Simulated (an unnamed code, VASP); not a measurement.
## Two plane-wave programs on Si4O7

```
Si O
1.0
     5.02807    0.00000    0.00000
     0.00000    5.02807    0.00000
     0.00000    0.00000    7.00887
Si O
4 7
Direct
  0.29807 0.29807 0.00000
  0.20193 0.79807 0.25000
  0.70193 0.70193 0.50000
  0.79807 0.20193 0.75000
  0.39805 0.73956 0.42838
  0.76044 0.89805 0.67838
  0.60195 0.26044 0.92838
  0.73956 0.39805 0.57162
  0.89805 0.76044 0.32162
  0.26639 0.58907 0.04118
  0.10195 0.23956 0.82162
```

Change from the starting cell: O vacancy; atom 10 moved 0.000 of the way to it and -0.225 Å across, host rigid.

Alike in both runs: task single point; functional PBEsol; k mesh 4 × 4 × 4; occupations gaussian, width 0.05 eV; no spin polarisation.

```csv
,VASP,unnamed code
version,VASP 6.6.1,unnamed code
potentials or method,"VASP PAW PBE potentials, release 64 (Si, O)","scalar-relativistic, plane waves, PAW"
plane-wave cutoff (eV),520,420
valence electrons in the cell,58,58
```

|  | VASP | unnamed code | unnamed code less VASP |
| --- | --- | --- | --- |
| gap on the k mesh at the Fermi level (eV) | 3.00 | 3.00 | +0.003 |
| least direct gap on the mesh (eV) | 3.04 | 3.04 | +0.002 |
| pressure (GPa) | 0.4 | 0.0 | -0.37 |
| traceless stress, the component that is largest in VASP (GPa) | -4.04 | -3.94 | +0.103 |
| rms of the force components (eV/Å) | 1.965 | 1.925 | -0.0404 |

VASP's potentials were made for PBE, not for PBEsol, and the unnamed code warns of the same on its side. Atom by atom the forces differ by 0.043 eV/Å (rms over components).

Time and hardware:

- unnamed code: 14 s of wall time on 4 threads of an Arm Neoverse V1, started by `dft run input.yaml --threads 4 --pin off --max-ram 8192MiB --backend cpu --events-out ev --progress --plain --runs-dir out`.

Each time is that of a single run on a shared host, so it is rough. A run may also have computed things that aren't shown. The unnamed code was a development build. These times show the scale of the cost.
